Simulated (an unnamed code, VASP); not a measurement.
**H4C in VASP and in the unnamed code**

```xyz
40
Lattice="8.6854 0.0000 0.0000 0.0000 8.6854 0.0000 0.0000 0.0000 8.6854" Properties=species:S:1:pos:R:3 pbc="T T T"
C     4.7062    0.2416    4.9804
C     3.9585    3.7795    2.3654
C     5.4216    6.6730    8.3160
C     2.2580    6.2201    5.9465
C     6.7233    1.8396    1.2133
C     1.0087    3.3405    2.4996
C     7.3754    1.4077    6.4561
C     5.1214    4.8229    5.2329
H     5.3598    0.8252    5.6281
H     4.0426   -0.3705    5.5905
H     5.3094   -0.4028    4.3413
H     4.1132    0.9144    4.3615
H     4.3701    4.4927    3.0791
H     3.5174    2.9408    2.9034
H     4.7540    3.4160    1.7154
H     3.1927    4.2684    1.7638
H     6.2736    7.3521    8.3364
H     4.6334    7.0597    8.9614
H     5.7318    5.6904    8.6704
H     5.0477    6.5899    7.2959
H     2.8674    7.1121    5.8041
H     1.6656    6.3261    6.8549
H     2.9055    5.3481    6.0347
H     1.5935    6.0941    5.0921
H     6.6129    0.7665    1.3669
H     7.0716    2.3045    2.1352
H     5.7614    2.2671    0.9318
H     7.4474    2.0202    0.4193
H     0.9524    4.4158    2.3326
H     0.0909    2.8699    2.1482
H     1.1329    3.1442    3.5642
H     1.8585    2.9321    1.9534
H     8.2270    0.7291    6.4969
H     7.6778    2.3919    6.8129
H     6.5740    1.0232    7.0865
H     7.0228    1.4866    5.4281
H     5.7050    5.5220    5.8313
H     4.6773    4.0702    5.8838
H     5.7713    4.3365    4.5059
H     4.3321    5.3628    4.7105
```

Alike in both runs: task relaxation of the atoms; functional r2SCAN; dispersion D3(BJ); k mesh 1 × 1 × 1; occupations fermi-dirac, width 0.05 eV; no spin polarisation.

|  | VASP | unnamed code |
| --- | --- | --- |
| version | VASP 6.6.1 | unnamed code |
| potentials or method | VASP PAW PBE potentials, release 64 (C, H) | scalar-relativistic, plane waves, PAW |
| plane-wave cutoff (eV) | 520 | 500 |
| valence electrons in the cell | 64 | 64 |

```csv
,VASP,unnamed code,unnamed code less VASP
"gap on the k mesh at the Fermi level, each at its own relaxed structure (eV)",8.16,8.33,+0.176
```

VASP's potentials were made for PBE, not for r2SCAN. The unnamed code's warnings: dispersion damping borrowed, xc potential rough in thin density.

Cost of the runs:

- unnamed code: 296 s of wall time on 1 thread of an Arm Neoverse V2, started by `dft run input.yaml --threads 1 --pin off --max-ram 3072MiB --backend cpu --events-out ev --progress --plain --runs-dir out`.

Each run was timed once on a shared host, so it is rough. The unnamed code's time covers its whole relaxation, of 7 steps. The unnamed code was a development build.
